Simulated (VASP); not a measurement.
# WS2 in VASP: a series of runs

The runs below take WS2 through relaxation of cell and atoms, single point, with PBEsol, LDA, RPBE.

Program: VASP 6.6.1. These are calculated values, not measurements. Logs are shortened: lines on timing, memory, paths and dates and some standing lists are left out, and cuts for length are marked.

**1. The cell of the first run**

The cell holds a slab with vacuum, 9 atoms: a = 3.183 Å, b = 3.183 Å, c = 28.532 Å, α = 90.00°, β = 90.00°, γ = 120.00°.

**2. Relaxation of cell and atoms, PBEsol**

File INCAR:

```
PREC = Accurate
ENCUT = 600
EDIFF = 1E-7
ISMEAR = -1
SIGMA = 0.05
LREAL = False
LASPH = True
NELM = 100
ALGO = Normal
ISIF = 3
LWAVE = False
LCHARG = False
GGA = PS
IBRION = 2
NSW = 60
EDIFFG = -0.01
```

File KPOINTS:

```
Automatic mesh
0
Gamma
  7 7 1
```

File POSCAR:

```
WS2
1.0
    3.1829541699      0.0000000000      0.0000000000
   -1.5914770850      2.7565191702      0.0000000000
    0.0000000000      0.0000000000     28.5322178600
W S
3 6
Direct
    0.6666666667      0.3333333333      0.4343616800
    0.6666666667      0.3333333333      0.8855337800
    0.0000000000      0.0000000000      0.6592864300
    0.6666666667      0.3333333333      0.6046252100
    0.0000000000      0.0000000000      0.3797102500
    0.0000000000      0.0000000000      0.8308482800
    0.6666666667      0.3333333333      0.7139522100
    0.0000000000      0.0000000000      0.4890304200
    0.0000000000      0.0000000000      0.9401857300
```

Potentials or basis: VASP PAW PBE potentials, release 64 (W_sv, S).

Command:

```bash
> cat potpaw_PBE.64/W_sv/POTCAR potpaw_PBE.64/S/POTCAR > POTCAR
> mpirun -np 1 vasp_std > vasp.out
```

OUTCAR:

```text
PREC = Accurate
   ENCUT = 600
   EDIFF = 1E-7
   ISMEAR = -1
   LREAL = False
   LASPH = True
   NELM = 100
   ISIF = 3
   GGA = PS
   IBRION = 2
   NSW = 60
   EDIFFG = -0.01

 ion  position               nearest neighbor table
   1  0.667  0.333  0.434-   5 2.41   5 2.41   5 2.41   8 2.41   8 2.41   8 2.41
   2  0.667  0.333  0.886-   9 2.41   9 2.41   9 2.41   6 2.41   6 2.41   6 2.41
   3  0.000  0.000  0.659-   4 2.41   4 2.41   4 2.41   7 2.41   7 2.41   7 2.41
   4  0.667  0.333  0.605-   3 2.41   3 2.41   3 2.41
   5  0.000  0.000  0.380-   1 2.41   1 2.41   1 2.41
   6  0.000  0.000  0.831-   2 2.41   2 2.41   2 2.41
   7  0.667  0.333  0.714-   3 2.41   3 2.41   3 2.41
   8  0.000  0.000  0.489-   1 2.41   1 2.41   1 2.41
   9  0.000  0.000  0.940-   2 2.41   2 2.41   2 2.41

  LATTYP: Found a hexagonal cell.
 ALAT       =     3.1829541699
 C/A-ratio  =     8.9640680754

  Lattice vectors:

 A1 = (   3.1829541699,   0.0000000000,   0.0000000000)
 A2 = (  -1.5914770850,   2.7565191702,   0.0000000000)
 A3 = (   0.0000000000,   0.0000000000,  28.5322178600)

Analysis of symmetry for initial positions (statically):
=====================================================================
 Subroutine PRICEL returns:
 Original cell was already a primitive cell.

 Routine SETGRP: Setting up the symmetry group for a
 hexagonal supercell.

 Subroutine GETGRP returns: Found  6 space group operations
 (whereof  6 operations were pure point group operations)
 out of a pool of 24 trial point group operations.

The static configuration has the point symmetry C_3v.

Analysis of symmetry for dynamics (positions and initial velocities):
=====================================================================
 Subroutine PRICEL returns:
 Original cell was already a primitive cell.

 Routine SETGRP: Setting up the symmetry group for a
 hexagonal supercell.

 Subroutine GETGRP returns: Found  6 space group operations
 (whereof  6 operations were pure point group operations)
 out of a pool of 24 trial point group operations.

The dynamic configuration has the point symmetry C_3v.

 Subroutine INISYM returns: Found  6 space group operations
 (whereof  6 operations are pure point group operations),
 and found     1 'primitive' translations

----------------------------------------------------------------------------------------

                                     Primitive cell

  volume of cell :     250.3381

  direct lattice vectors                    reciprocal lattice vectors
     3.182954170  0.000000000  0.000000000     0.314173547  0.181388182  0.000000000
    -1.591477085  2.756519170  0.000000000     0.000000000  0.362776363  0.000000000
     0.000000000  0.000000000 28.532217860     0.000000000  0.000000000  0.035048099

  length of vectors
     3.182954170  3.182954170 28.532217860     0.362776363  0.362776363  0.035048099

  position of ions in fractional coordinates (direct lattice)
     0.666666667  0.333333333  0.434361680
     0.666666667  0.333333333  0.885533780
     0.000000000  0.000000000  0.659286430
     0.666666667  0.333333333  0.604625210
     0.000000000  0.000000000  0.379710250
     0.000000000  0.000000000  0.830848280
     0.666666667  0.333333333  0.713952210
     0.000000000  0.000000000  0.489030420
     0.000000000  0.000000000  0.940185730

  ion indices of the primitive-cell ions
   primitive index   ion index
                 1           1
                 2           2
                 3           3
                 4           4
                 5           5
                 6           6
                 7           7
                 8           8
                 9           9

----------------------------------------------------------------------------------------

 KPOINTS: Automatic mesh

Automatic generation of k-mesh.
 Grid dimensions read from file:
 generate k-points for:    7    7    1

 Generating k-lattice:

  Cartesian coordinates                     Fractional coordinates (reciprocal lattice)
     0.044881935  0.025912597  0.000000000     0.142857143  0.000000000  0.000000000
     0.000000000  0.051825195  0.000000000     0.000000000  0.142857143  0.000000000
     0.000000000  0.000000000  0.035048099     0.000000000  0.000000000  1.000000000

  Length of vectors
     0.051825195  0.051825195  0.035048099

  Shift w.r.t. Gamma in fractional coordinates (k-lattice)
     0.000000000  0.000000000  0.000000000

 Subroutine IBZKPT returns following result:
 ===========================================

 Found      8 irreducible k-points:

 Following reciprocal coordinates:
            Coordinates               Weight
  0.000000  0.000000  0.000000      1.000000
  0.142857  0.000000  0.000000      6.000000
  0.285714 -0.000000  0.000000      6.000000
  0.428571  0.000000  0.000000      6.000000
  0.142857  0.142857  0.000000      6.000000
  0.285714  0.142857  0.000000     12.000000
  0.428571  0.142857  0.000000      6.000000
  0.285714  0.285714  0.000000      6.000000
   k-points           NKPTS =      8   k-points in BZ     NKDIM =      8   number of bands    NBANDS=     46
   number of dos      NEDOS =    301   number of ions     NIONS =      9
   total plane-waves  NPLWV = 188160
   dimension x,y,z NGX =    28 NGY =   28 NGZ =  240
   dimension x,y,z NGXF=    56 NGYF=   56 NGZF=  480
   ions per type =               3   6
   NGX,Y,Z   is equivalent  to a cutoff of  14.62, 14.62, 13.98 a.u.
   NGXF,Y,Z  is equivalent  to a cutoff of  29.25, 29.25, 27.97 a.u.
 SYSTEM =  unknown system
   PREC   = accura    normal or accurate (medium, high low for compatibility)
   ISTART =      0    job   : 0-new  1-cont  2-samecut
   ICHARG =      2    charge: 1-file 2-atom 10-const
   ISPIN  =      1    spin polarized calculation?
   LNONCOLLINEAR =      F non collinear calculations
   LSORBIT =      F    spin-orbit coupling
   LASPH  =      T    aspherical Exc in radial PAW
   ENCUT  =  600.0 eV  44.10 Ry    6.64 a.u.   6.36  6.36 56.99*2*pi/ulx,y,z
   NELM   =    100;   NELMIN=  2; NELMDL= -5     # of ELM steps
   EDIFF  = 0.1E-06   stopping-criterion for ELM
   LREAL  =      F    real-space projection
   EDIFFG = -.1E-01   stopping-criterion for IOM
   NSW    =     60    number of steps for IOM
   IBRION =      2    ionic relax: 0-MD 1-quasi-New 2-CG
   NFREE  =      1    steps in history (QN), initial steepest desc. (CG)
   ISIF   =      3    stress and relaxation
   ISYM   =      2    0-nonsym 1-usesym 2-fastsym
   POTIM  = 0.5000    time-step for ionic-motion
   TEBEG  =    0.0;   TEEND  =   0.0 temperature during run
   PSTRESS=    0.0 pullay stress
   NELECT =      78.0000    total number of electrons
   NUPDOWN=      -1.0000    fix difference up-down
   EMIN   =  10.00;   EMAX   =-10.00  energy-range for DOS
   EFERMI =   0.00;   METHOD = LEGACY
   ISMEAR =    -1;   SIGMA  =   0.05  broadening in eV -4-tet -1-fermi 0-gaus
   EFERMI_NEDOS =   21; number of points for ismear=-14 and -15
   IALGO  =     38    algorithm
   IMIX   =      4    mixing-type and parameters
     AMIX     =   0.40;   BMIX     =  1.00
     AMIX_MAG =   1.60;   BMIX_MAG =  1.00
  volume/ion in A,a.u.               =      27.82       187.71
  Fermi-wavevector in a.u.,A,eV,Ry     =   1.109849  2.097311 16.759190  1.231766
  Thomas-Fermi vector in A             =   2.246394
   LORBIT       =      0    0 simple, 1 ext, 2 COOP (PROOUT), +10 PAW based schemes
   GGA     = PS    functional components
   LHFCALC =     F    Hartree Fock is set to
   AEXX    =    0.0000 exact exchange contribution
   IVDW    =     0    specifies the selected vdW correction
   LEPSILON=     F    determine dielectric tensor
   LRPA    =     F    only Hartree local field effects (RPA)
 conjugate gradient relaxation of ions
 non-spin polarized calculation
  energy-cutoff  :      600.00
  volume of cell :      250.34
 maximum number of plane-waves:      8399
 NGX is ok and might be reduce to    28
   NGX = 13   NGY = 13   NGZ =113

--------------------------------------- Ionic step        1  -------------------------------------------

 number of electron      78.0000002 magnetization

 Free energy of the ion-electron system (eV)
  ---------------------------------------------------
  ext. energy  EPLUGINS =         0.00000000
  ---------------------------------------------------
  free energy    TOTEN  =       -75.76673205 eV

  energy without entropy =      -75.76673196  energy(sigma->0) =      -75.76673201

------------------------ aborting loop because EDIFF is reached ----------------------------------------

  FORCE on cell =-STRESS in cart. coord.  units (eV):
  Direction    XX          YY          ZZ          XY          YZ          ZX
  --------------------------------------------------------------------------------------
  -------------------------------------------------------------------------------------
  Total       -3.6763346     -3.6763346     -1.0505827      0.0000000      0.0000000     -0.0000000
  in kB      -23.5287405    -23.5287405     -6.7237862      0.0000000      0.0000000     -0.0000000
  external PRESSURE =     -17.9270891 kB  Pullay stress =       0.0000000 kB
[... 110 lines left out ...]
  FREE ENERGIE OF THE ION-ELECTRON SYSTEM (eV)
  ---------------------------------------------------
  free  energy   TOTEN  =       -75.7977145696 eV

  energy  without entropy=      -75.7977145006  energy(sigma->0) =      -75.79771454

[... ionic steps 4 to 19 ...]

--------------------------------------- Ionic step       20  -------------------------------------------

 number of electron      78.0000001 magnetization

------------------------ aborting loop because EDIFF is reached ----------------------------------------

  FORCE on cell =-STRESS in cart. coord.  units (eV):
  Direction    XX          YY          ZZ          XY          YZ          ZX
  --------------------------------------------------------------------------------------
  -------------------------------------------------------------------------------------
  Total       -0.0228301     -0.0228301     -0.0863996      0.0000000      0.0000000      0.0000000
  in kB       -0.1515925     -0.1515925     -0.5736968      0.0000000      0.0000000      0.0000000
  external PRESSURE =      -0.2922939 kB  Pullay stress =       0.0000000 kB
[... 71 lines left out ...]
  energy  without entropy=      -75.8080482329  energy(sigma->0) =      -75.80804829

--------------------------------------- Ionic step       22  -------------------------------------------

 number of electron      78.0000001 magnetization

 Free energy of the ion-electron system (eV)
  ---------------------------------------------------
  ext. energy  EPLUGINS =         0.00000000
  ---------------------------------------------------
  free energy    TOTEN  =       -75.80806525 eV

  energy without entropy =      -75.80806514  energy(sigma->0) =      -75.80806520

 E-fermi :   3.5923     XC(G=0):  -7.6918

 val. band max:        2.9283816651   @ k =   0.0000   0.0000   0.0000
 cond. band min:       4.3467246502   @ k =   0.1429   0.1429   0.0000
 fundamental gap:      1.4183429851
 Fermi energy:         3.5922751699

 k-point     1 :       0.0000    0.0000    0.0000
  band No.  band energies     occupation
      1     -71.3853      2.00000
      2     -71.3837      2.00000
      3     -71.3836      2.00000
      4     -35.6612      2.00000
      5     -35.6598      2.00000
      6     -35.6596      2.00000
[... 417 lines left out ...]
  FREE ENERGIE OF THE ION-ELECTRON SYSTEM (eV)
  ---------------------------------------------------
  free  energy   TOTEN  =       -75.8080652500 eV

  energy  without entropy=      -75.8080651433  energy(sigma->0) =      -75.80806520

 reached required accuracy - stopping structural energy minimisation
```

Wall time 27 min (1 thread of Intel Xeon 6975P-C (Granite Rapids), shared host); peak memory 0.52 GiB.

What came out:

```
Free energy                            : -75.8081 eV
Relaxed cell                           : a = 3.147 Å, b = 3.147 Å, c = 28.129 Å, α = 90.00°, β = 90.00°, γ = 120.00°
Space group after relaxing (to 0.05 Å) : P-6m2 (No. 187)
Energy gained by relaxing              : 4.6 meV/atom
Ionic steps                            : 22
Largest force after relaxing           : 0.008 eV/Å
Band gap on the k mesh                 : 1.42 eV, indirect (least direct gap 2.47 eV)
```

Forces in eV/Å, atoms in the order of the input:
```
W    0.000  0.000 -0.008
W    0.000  0.000 -0.002
W    0.000  0.000  0.004
S    0.000  0.000  0.007
S    0.000  0.000  0.003
S    0.000  0.000  0.001
S    0.000  0.000 -0.006
S    0.000  0.000  0.000
S    0.000  0.000  0.002
```

The path:
| step | energy change (eV) | largest force (eV/Å) | pressure (GPa) | volume (Å³) |
| --- | --- | --- | --- | --- |
| 1 | 0.0000 | 0.1030 | -1.79 | 250.34 |
| 2 | 0.0430 | 0.6773 | 3.56 | 239.21 |
| 3 | -0.0310 | 0.2017 | 0.19 | 245.89 |
| 4 | -0.0381 | 0.0724 | -0.12 | 245.21 |
| 5 | -0.0396 | 0.0134 | -0.03 | 245.41 |
| 6 | -0.0396 | 0.0196 | 0.01 | 245.24 |
| 7 | -0.0397 | 0.0322 | 0.08 | 244.97 |
| 8 | -0.0397 | 0.0317 | 0.08 | 244.95 |
| 9 | -0.0397 | 0.0304 | 0.07 | 244.89 |
| 10 | -0.0398 | 0.0277 | 0.07 | 244.77 |
| 11 | -0.0400 | 0.0224 | 0.06 | 244.53 |
| 12 | -0.0402 | 0.0135 | 0.04 | 244.05 |
| 13 | -0.0404 | 0.0510 | 0.00 | 243.10 |
| 14 | -0.0405 | 0.0485 | 0.00 | 242.96 |
| 15 | -0.0408 | 0.0409 | 0.01 | 242.57 |
| 16 | -0.0411 | 0.0327 | 0.04 | 241.77 |
| 17 | -0.0410 | 0.0435 | 0.09 | 240.17 |
| 18 | -0.0412 | 0.0253 | 0.06 | 241.11 |
| 19 | -0.0413 | 0.0210 | 0.01 | 241.21 |
| 20 | -0.0413 | 0.0178 | -0.03 | 241.29 |
| 21 | -0.0413 | 0.0182 | -0.02 | 241.27 |
| 22 | -0.0413 | 0.0083 | 0.00 | 241.26 |

Final structure:
```xyz
9
Lattice="3.1470 0.0000 0.0000 -1.5735 2.7254 0.0000 0.0000 0.0000 28.1290" Properties=species:S:1:pos:R:3 pbc="T T T"
W     1.5735    0.9085   12.2253
W     1.5735    0.9085   24.8994
W     0.0000    0.0000   18.5476
S     1.5735    0.9085   16.9793
S     0.0000    0.0000   10.6580
S     0.0000    0.0000   23.3310
S     1.5735    0.9085   20.1161
S     0.0000    0.0000   13.7934
S     3.1470    0.0000   26.4665
```

Levels at points of the mesh, in eV from the valence-band top:
| k point | band 35 | band 36 | band 37 | band 38 | band 39 | band 40 | band 41 | band 42 | band 43 | band 44 |
| --- | --- | --- | --- | --- | --- | --- | --- | --- | --- | --- |
| (0.00, 0.00, 0.00) | -1.96 | -1.93 | -0.82 | -0.34 | 0.00 | 2.57 | 2.57 | 2.58 | 2.58 | 2.58 |

Caveat: the PAW data sets were made with another functional, which shifts forces and pressure a little; spin-orbit coupling is left out, which moves the levels of the heavy elements.

[end of part 1 of 2]
